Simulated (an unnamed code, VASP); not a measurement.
## MgO in VASP and in the unnamed code

```
CELL_PARAMETERS angstrom
3.29100 0.00000 0.00000
-1.64550 2.85009 0.00000
0.00000 0.00000 28.00000
ATOMIC_POSITIONS crystal
Mg 0.33333 0.66667 0.50766
O 0.66667 0.33333 0.49234
```

Alike in both runs: task single point; functional LDA; k mesh 9 × 9 × 1; occupations gaussian, width 0.02 eV; no spin polarisation.

```csv
,VASP,unnamed code
version,VASP 6.6.1,unnamed code
potentials or method,"VASP PAW LDA potentials, release 64 (Mg, O), cutoff 520 eV","scalar-relativistic, plane waves, PAW"
valence electrons in the cell,8,16
```

The unnamed code gave:

* gap on the k mesh at the Fermi level (eV): 2.23
* least direct gap on the mesh (eV): 2.32
* rms of the force components (eV/Å): 1.304

What did VASP give for the same quantities?

gap on the k mesh at the Fermi level (eV): 2.22; least direct gap on the mesh (eV): 2.30; rms of the force components (eV/Å): 1.324.

LDA's correlation is that of Perdew and Zunger in VASP and of Perdew and Wang (1992) in the unnamed code. Atom by atom the forces differ by 0.020 eV/Å (rms over components). VASP's potentials hold 8 valence electrons a cell and the unnamed code's 16, so a difference there can come from the potentials and not from the codes.

Time and hardware:

|  | VASP | unnamed code |
| --- | --- | --- |
| wall time | not given | 0.65 s |
| run on | 1 core | 4 threads |
| processor | AMD EPYC 7R43 (Zen 3) | Intel Xeon 6975P-C (Granite Rapids) |
| launch command | `mpirun -np 1 vasp_std > vasp.out` | `dft run input.yaml --threads 4 --pin off --max-ram 12288MiB --backend cpu --events-out ev --progress --plain --runs-dir out` |

Each run was timed once on a host shared with other jobs, which can slow it. A run may also have computed things that aren't shown. The unnamed code was a development build.
